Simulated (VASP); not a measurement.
# WS2 (P-1) in VASP: single point with PBEsol

Aim: the single point of WS2 with PBEsol.

Everything below comes from runs of VASP 6.6.1. Logs are shortened: lines on timing, memory, paths and dates and some standing lists are left out, and cuts for length are marked.

## 1. The cell of the first run

The typed cell holds 6 atoms: a = 3.157 Å, b = 6.476 Å, c = 6.597 Å, α = 90.66°, β = 89.99°, γ = 119.18°.

## 2. Single point, PBEsol

Contents of INCAR:

```
SYSTEM = WS2
PREC = Accurate
ENCUT = 500
EDIFF = 1E-6
ISMEAR = -1
SIGMA = 0.05
LREAL = .False.
LASPH = .True.
NELM = 120
ALGO = Normal
ISIF = 2
LWAVE = .False.
LCHARG = .False.
GGA = PS
NBANDS = 35
GGA_COMPAT = .False.
```

Contents of KPOINTS:

```
Automatic mesh
0
Gamma
  6 6 4
  0 0 0
```

Contents of POSCAR:

```
WS2
1.0
    3.1574312732     -0.0003388660      0.0007769942
   -3.1568824770      5.6540998892     -0.0376329302
   -0.0001040337     -0.0437800350      6.5970769679
W S
2 4
Direct
   -0.0270733535     -0.0485369468     -0.0020821150
    0.0742325851      0.5527690182     -0.0237751391
    0.3558098416      0.3344533128      0.1883925977
    0.6913367815      0.1697767980      0.7857488652
    0.3617916200      0.8404556767      0.2501214768
    0.6853597580      0.6637745795      0.7240215370
```

Potentials or basis: VASP PAW PBE potentials, release 64 (W_sv, S).

The run is started by

```console
> cat potpaw_PBE.64/W_sv/POTCAR potpaw_PBE.64/S/POTCAR > POTCAR
> mpirun -np 1 vasp_std > vasp.out
```

OUTCAR:

```text
SYSTEM = WS2
   PREC = Accurate
   ENCUT = 500
   EDIFF = 1E-6
   ISMEAR = -1
   LREAL = .False.
   LASPH = .True.
   NELM = 120
   ISIF = 2
   GGA = PS

 ion  position               nearest neighbor table
   1  0.973  0.951  0.998-   5 2.38   5 2.38   6 2.42   4 2.45   4 2.45   3 2.49   2 2.75   2 2.75

   2  0.074  0.553  0.976-   6 2.38   6 2.38   5 2.42   3 2.45   3 2.45   4 2.49   1 2.75   1 2.75

   3  0.356  0.334  0.188-   2 2.45   2 2.45   1 2.49
   4  0.691  0.170  0.786-   1 2.45   1 2.45   2 2.49
   5  0.362  0.840  0.250-   1 2.38   1 2.38   2 2.42
   6  0.685  0.664  0.724-   2 2.38   2 2.38   1 2.42

  LATTYP: Found a triclinic cell.
 ALAT       =     6.5972222354
 B/A-ratio  =     0.8570093557
 C/A-ratio  =     0.4786001251
 COS(alpha) =     0.0000118598
 COS(beta)  =     0.0002310217
 COS(gamma) =     0.0131545452

  Lattice vectors:

 A1 = (  -0.0001040337,  -0.0437800350,   6.5970769679)
 A2 = (  -0.0005487962,  -5.6537610232,   0.0368559360)
 A3 = (   3.1574312732,  -0.0003388660,   0.0007769942)

Analysis of symmetry for initial positions (statically):
=====================================================================
 Subroutine PRICEL returns:
 Original cell was already a primitive cell.

 Routine SETGRP: Setting up the symmetry group for a
 triclinic supercell.

 Subroutine GETGRP returns: Found  1 space group operations
 (whereof  1 operations were pure point group operations)
 out of a pool of  2 trial point group operations.

The static configuration has the point symmetry C_1 .

Analysis of symmetry for dynamics (positions and initial velocities):
=====================================================================
 Subroutine PRICEL returns:
 Original cell was already a primitive cell.

 Routine SETGRP: Setting up the symmetry group for a
 triclinic supercell.

 Subroutine GETGRP returns: Found  1 space group operations
 (whereof  1 operations were pure point group operations)
 out of a pool of  2 trial point group operations.

The dynamic configuration has the point symmetry C_1 .

 Subroutine INISYM returns: Found  1 space group operations
 (whereof  1 operations are pure point group operations),
 and found     1 'primitive' translations

----------------------------------------------------------------------------------------

                                     Primitive cell

  volume of cell :     117.7617

  direct lattice vectors                    reciprocal lattice vectors
     3.157431273 -0.000338866  0.000776994     0.316731839  0.176850350  0.001178623
    -3.156882477  5.654099889 -0.037632930     0.000018695  0.176881062  0.001173832
    -0.000104034 -0.043780035  6.597076968    -0.000037198  0.000988186  0.151588842

  length of vectors
     3.157431387  6.475814139  6.597222235     0.362762310  0.176884958  0.151592068

  position of ions in fractional coordinates (direct lattice)
     0.972926646  0.951463053  0.997917885
     0.074232585  0.552769018  0.976224861
     0.355809842  0.334453313  0.188392598
     0.691336781  0.169776798  0.785748865
     0.361791620  0.840455677  0.250121477
     0.685359758  0.663774579  0.724021537

  ion indices of the primitive-cell ions
   primitive index   ion index
                 1           1
                 2           2
                 3           3
                 4           4
                 5           5
                 6           6

----------------------------------------------------------------------------------------

 KPOINTS: Automatic mesh

Automatic generation of k-mesh.
 Grid dimensions read from file:
 generate k-points for:    6    6    4

 Generating k-lattice:

  Cartesian coordinates                     Fractional coordinates (reciprocal lattice)
     0.052788640  0.029475058  0.000196437     0.166666667 -0.000000000  0.000000000
     0.000003116  0.029480177  0.000195639     0.000000000  0.166666667  0.000000000
    -0.000009299  0.000247047  0.037897211     0.000000000  0.000000000  0.250000000

  Length of vectors
     0.060460385  0.029480826  0.037898017

  Shift w.r.t. Gamma in fractional coordinates (k-lattice)
     0.000000000  0.000000000  0.000000000

 Subroutine IBZKPT returns following result:
 ===========================================

 Found     76 irreducible k-points:

 Following reciprocal coordinates:
            Coordinates               Weight
  0.000000  0.000000  0.000000      1.000000
  0.166667  0.000000  0.000000      2.000000
  0.333333  0.000000  0.000000      2.000000
  0.500000  0.000000  0.000000      1.000000
 -0.000000  0.166667  0.000000      2.000000
  0.166667  0.166667  0.000000      2.000000
[... 16 lines left out ...]
  0.333333  0.000000  0.250000      2.000000
  0.500000  0.000000  0.250000      2.000000
 [... further k-points ...]
   k-points           NKPTS =     76   k-points in BZ     NKDIM =     76   number of bands    NBANDS=     35
   number of dos      NEDOS =    301   number of ions     NIONS =      6
   total plane-waves  NPLWV =  55296
   dimension x,y,z NGX =    24 NGY =   48 NGZ =   48
   dimension x,y,z NGXF=    48 NGYF=   96 NGZF=   96
   ions per type =               2   4
   NGX,Y,Z   is equivalent  to a cutoff of  12.64, 12.32, 12.10 a.u.
   NGXF,Y,Z  is equivalent  to a cutoff of  25.27, 24.64, 24.19 a.u.
 SYSTEM =  WS2
   PREC   = accura    normal or accurate (medium, high low for compatibility)
   ISTART =      0    job   : 0-new  1-cont  2-samecut
   ICHARG =      2    charge: 1-file 2-atom 10-const
   ISPIN  =      1    spin polarized calculation?
   LNONCOLLINEAR =      F non collinear calculations
   LSORBIT =      F    spin-orbit coupling
   LASPH  =      T    aspherical Exc in radial PAW
   ENCUT  =  500.0 eV  36.75 Ry    6.06 a.u.   5.76 11.81 12.03*2*pi/ulx,y,z
   NELM   =    120;   NELMIN=  2; NELMDL= -5     # of ELM steps
   EDIFF  = 0.1E-05   stopping-criterion for ELM
   LREAL  =      F    real-space projection
   EDIFFG = 0.1E-04   stopping-criterion for IOM
   NSW    =      0    number of steps for IOM
   IBRION =     -1    ionic relax: 0-MD 1-quasi-New 2-CG
   NFREE  =      0    steps in history (QN), initial steepest desc. (CG)
   ISIF   =      2    stress and relaxation
   ISYM   =      2    0-nonsym 1-usesym 2-fastsym
   POTIM  = 0.5000    time-step for ionic-motion
   TEBEG  =    0.0;   TEEND  =   0.0 temperature during run
   PSTRESS=    0.0 pullay stress
   NELECT =      52.0000    total number of electrons
   NUPDOWN=      -1.0000    fix difference up-down
   EMIN   =  10.00;   EMAX   =-10.00  energy-range for DOS
   EFERMI =   0.00;   METHOD = LEGACY
   ISMEAR =    -1;   SIGMA  =   0.05  broadening in eV -4-tet -1-fermi 0-gaus
   EFERMI_NEDOS =   21; number of points for ismear=-14 and -15
   IALGO  =     38    algorithm
   IMIX   =      4    mixing-type and parameters
     AMIX     =   0.40;   BMIX     =  1.00
     AMIX_MAG =   1.60;   BMIX_MAG =  1.00
  volume/ion in A,a.u.               =      19.63       132.45
  Fermi-wavevector in a.u.,A,eV,Ry     =   1.246641  2.355809 21.144985  1.554113
  Thomas-Fermi vector in A             =   2.380809
   LORBIT       =      0    0 simple, 1 ext, 2 COOP (PROOUT), +10 PAW based schemes
   GGA     = PS    functional components
   LHFCALC =     F    Hartree Fock is set to
   AEXX    =    0.0000 exact exchange contribution
   IVDW    =     0    specifies the selected vdW correction
   LEPSILON=     F    determine dielectric tensor
   LRPA    =     F    only Hartree local field effects (RPA)
 non-spin polarized calculation
  energy-cutoff  :      500.00
  volume of cell :      117.76
 maximum number of plane-waves:      3018
   NGX = 11   NGY = 23   NGZ = 25

 number of electron      52.0000002 magnetization

 Free energy of the ion-electron system (eV)
  ---------------------------------------------------
  ext. energy  EPLUGINS =         0.00000000
  ---------------------------------------------------
  free energy    TOTEN  =       -49.39895469 eV

  energy without entropy =      -49.39217981  energy(sigma->0) =      -49.39556725

 E-fermi :   5.7665     XC(G=0): -10.4103

 val. band max:        5.7547334348   @ k =  -0.1667   0.1667   0.5000
 cond. band min:       5.7748780707   @ k =  -0.1667   0.1667   0.5000
 fundamental gap:      0.0201446359
 Fermi energy:         5.7664562544

 k-point     1 :       0.0000    0.0000    0.0000
  band No.  band energies     occupation
      1     -68.4465      2.00000
      2     -68.3888      2.00000
      3     -32.9722      2.00000
      4     -32.7601      2.00000
      5     -32.7149      2.00000
      6     -32.5491      2.00000
[... 27 lines left out ...]
     34      10.1970      0.00000
     35      10.9277      0.00000

 k-point     2 :       0.1667    0.0000    0.0000
  band No.  band energies     occupation
      1     -68.4400      2.00000
      2     -68.3904      2.00000
      3     -32.9573      2.00000
      4     -32.8388      2.00000
      5     -32.6969      2.00000
      6     -32.5982      2.00000
[... 27 lines left out ...]
     34      10.0964      0.00000
     35      12.3421      0.00000

 k-point     3 :       0.3333    0.0000    0.0000
  band No.  band energies     occupation
      1     -68.4246      2.00000
      2     -68.3963      2.00000
      3     -32.9924      2.00000
      4     -32.9788      2.00000
      5     -32.6616      2.00000
      6     -32.6366      2.00000
[... 27 lines left out ...]
     34      10.4500      0.00000
     35      12.0092      0.00000
[... 723 lines left out ...]
 k-point    23 :       0.3333    0.0000    0.2500
  band No.  band energies     occupation
      1     -68.4246      2.00000
      2     -68.3963      2.00000
      3     -32.9924      2.00000
      4     -32.9788      2.00000
      5     -32.6616      2.00000
      6     -32.6366      2.00000
[... 27 lines left out ...]
     34      10.5608      0.00000
     35      12.0556      0.00000

 k-point    24 :       0.5000    0.0000    0.2500
  band No.  band energies     occupation
      1     -68.4080      2.00000
      2     -68.4080      2.00000
      3     -33.0429      2.00000
      4     -33.0429      2.00000
      5     -32.6358      2.00000
      6     -32.6358      2.00000
[... 27 lines left out ...]
     34      10.6841      0.00000
     35      11.1845      0.00000

 [... further k-points ...]

------------------------ aborting loop because EDIFF is reached ----------------------------------------

  FORCE on cell =-STRESS in cart. coord.  units (eV):
  Direction    XX          YY          ZZ          XY          YZ          ZX
  --------------------------------------------------------------------------------------
  -------------------------------------------------------------------------------------
  Total        0.0735591      0.1178981      0.0940967      0.0008705      0.0064465     -0.0005273
  in kB        1.0007899      1.6040335      1.2802088      0.0118435      0.0877057     -0.0071738
  external PRESSURE =       1.2950107 kB  Pullay stress =       0.0000000 kB

 VOLUME and BASIS-vectors are now :
 -----------------------------------------------------------------------------
  energy-cutoff  :      500.00
  volume of cell :      117.76
      direct lattice vectors                 reciprocal lattice vectors
     3.157431273 -0.000338866  0.000776994     0.316731839  0.176850350  0.001178623
    -3.156882477  5.654099889 -0.037632930     0.000018695  0.176881062  0.001173832
    -0.000104034 -0.043780035  6.597076968    -0.000037198  0.000988186  0.151588842

 POSITION                                       TOTAL-FORCE (eV/Angst)
 -----------------------------------------------------------------------------------
      0.06819      5.33565      6.54829        -0.000174      0.014306     -0.003556
     -1.51074      3.08265      6.41949        -0.000042     -0.014321      0.003853
      0.06760      1.88266      1.23053         0.000096      0.000821      0.018024
      1.64680      0.92530      5.17779         0.000042     -0.000852     -0.018112
     -1.51091      4.74095      1.61872         0.000047      0.005547      0.022587
      0.06844      3.72112      4.75198         0.000031     -0.005502     -0.022796
 -----------------------------------------------------------------------------------
    total drift:                               -0.000035     -0.000035      0.000610

  FREE ENERGIE OF THE ION-ELECTRON SYSTEM (eV)
  ---------------------------------------------------
  free  energy   TOTEN  =       -49.3989546941 eV

  energy  without entropy=      -49.3921798126  energy(sigma->0) =      -49.39556725
```

Run time: 5.9 min. Hardware: 1 thread of Oxide Virtual Turin-like, shared host; peak memory 0.34 GiB.

What came out:

```
Free energy            : -49.3990 eV
Pressure               : 0.1 GPa
Largest force          : 0.023 eV/Å
Band gap on the k mesh : 0.02 eV
```

Forces in eV/Å, atoms in the order of the input:
```
W    0.000  0.014 -0.004
W    0.000 -0.014  0.004
S    0.000  0.001  0.018
S    0.000 -0.001 -0.018
S    0.000  0.006  0.023
S    0.000 -0.006 -0.023
```

Caveat: the PAW data sets were made with another functional, which shifts forces and pressure a little; spin-orbit coupling is left out, which moves the levels of the heavy elements. A k mesh can miss the band edges.
